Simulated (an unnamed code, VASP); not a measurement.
**One calculation of Si2BBr, two programs**

```
CELL_PARAMETERS angstrom
4.50256 0.00000 0.00000
0.00000 4.50256 0.00000
0.00000 0.00000 3.49851
ATOMIC_POSITIONS crystal
Si 0.50000 0.00000 0.39526
Si 0.00000 0.50000 0.39526
B 0.00000 0.00000 0.18681
Br 0.50000 0.50000 0.46544
```

Alike in both runs: task single point; functional PBE; k mesh 4 × 4 × 6; occupations gaussian, width 0.1 eV; no spin polarisation.

|  | VASP | unnamed code |
| --- | --- | --- |
| version | VASP 6.6.1 | unnamed code |
| potentials or method | VASP PAW PBE potentials, release 64 (Si, B, Br) | scalar-relativistic, plane waves, PAW |
| plane-wave cutoff (eV) | 520 | 420 |
| valence electrons in the cell | 18 | 18 |

The unnamed code gave:

```
gap on the k mesh at the Fermi level (eV)                     : none
pressure (GPa)                                                : 8.9
traceless stress, the component that is largest in VASP (GPa) : -15.60
rms of the force components (eV/Å)                            : 0.765
```

Question: Estimate VASP's values.

Answer: gap on the k mesh at the Fermi level (eV): none; pressure (GPa): 8.9; traceless stress, the component that is largest in VASP (GPa): -15.61; rms of the force components (eV/Å): 0.765.

Atom by atom the forces differ by 0.001 eV/Å (rms over components). A gap of «none» marks a metal or a gap that the smearing closes.

Time and hardware:

|  | VASP | unnamed code |
| --- | --- | --- |
| wall time | not given | 1.3 s |
| run on | 1 core | 1 thread |
| processor | Intel Xeon Platinum 8559C (Emerald Rapids) | Intel Xeon 6975P-C (Granite Rapids) |
| launch command | `mpirun -np 1 vasp_std > vasp.out` | `dft run input.yaml --threads 1 --pin off --max-ram 2048MiB --backend cpu --events-out ev --progress --plain --runs-dir out` |

Each time is that of a single run on a host shared with other jobs, which can slow it. A time includes anything else that the run computed. The unnamed code was a development build.
